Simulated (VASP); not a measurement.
# Pd: single point with PBE

Pd:

```
CELL_PARAMETERS angstrom
0.00000 1.97097 1.97097
1.97097 0.00000 1.97097
1.97097 1.97097 0.00000
ATOMIC_POSITIONS crystal
Pd 0.00000 0.00000 0.00000
```

| Quantity | Value |
| --- | --- |
| Program | VASP 6.6.1 |
| Task | single point |
| Functional | PBE |
| Potentials or basis | VASP PAW PBE potentials, release 64 (Pd) |
| Cutoff | 500 eV |
| k mesh | 18 × 18 × 18 |
| Occupations | gaussian, width 0.05 eV |
| Spin | no spin polarisation |

```json
{
 "Pressure": "-0.3 GPa",
 "Band gap on the k mesh": "zero (bands 5 and 6 overlap by 1.48 eV)"
}
```

Levels at points of the mesh, in eV from the Fermi level:
| k point | band 2 | band 3 | band 4 | band 5 | band 6 | band 7 | band 8 | band 9 |
| --- | --- | --- | --- | --- | --- | --- | --- | --- |
| (0.00, 0.00, 0.00) | -2.66 | -2.66 | -2.66 | -1.15 | -1.15 | 17.18 | 21.74 | 21.74 |
| (0.50, 0.00, 0.00) | -2.71 | -2.71 | -0.02 | -0.02 | 1.11 | 7.04 | 16.53 | 20.75 |
| (0.50, 0.50, 0.00) | -4.80 | -0.05 | 0.27 | 0.27 | 3.36 | 10.40 | 13.01 | 13.01 |

Run time: 20 s on 1 thread of Intel(R) Xeon(R) Processor (Emerald Rapids), on a shared host, peak memory 0.15 GiB.
